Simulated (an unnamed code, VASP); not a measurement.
## TiAl: VASP beside the unnamed code

```
CELL_PARAMETERS angstrom
4.62883 0.00000 0.00000
0.00000 2.86618 0.00000
0.00000 0.00000 4.89176
ATOMIC_POSITIONS crystal
Ti 0.25000 0.50000 0.66088
Ti 0.75000 0.50000 0.33912
Al 0.75000 0.00000 0.83861
Al 0.25000 0.00000 0.16139
```

Change from the starting cell: the structure that the rattled cell fell into.

Alike in both runs: functional PBE; k mesh 10 × 16 × 10; occupations gaussian, width 0.1 eV; no spin polarisation.

The unnamed code relaxed the structure, and its values are those at the end. VASP's run is a single point on that final structure, the one shown.

|  | VASP | unnamed code |
| --- | --- | --- |
| version | VASP 6.6.1 | unnamed code |
| potentials or method | VASP PAW PBE potentials, release 64 (Ti_sv, Al) | scalar-relativistic, plane waves, PAW |
| plane-wave cutoff (eV) | 520 | 420 |
| valence electrons in the cell | 30 | 30 |

```csv
,VASP,unnamed code,unnamed code less VASP
gap on the k mesh at the Fermi level (eV),none,none,-
pressure (GPa),0.0,0.0,+0.04
```

A gap of «none» marks a metal or a gap that the smearing closes.

How long it took:

- unnamed code: 97 s of wall time on 1 thread of an Intel Xeon at 2.7 GHz, started by `dft run input.yaml --threads 1 --pin off --max-ram 2560MiB --backend cpu --events-out ev --progress --plain --runs-dir out`.

Each run was timed once on a shared host, so it is rough. The unnamed code's time covers its whole relaxation, of 4 steps. The unnamed code was a development build.
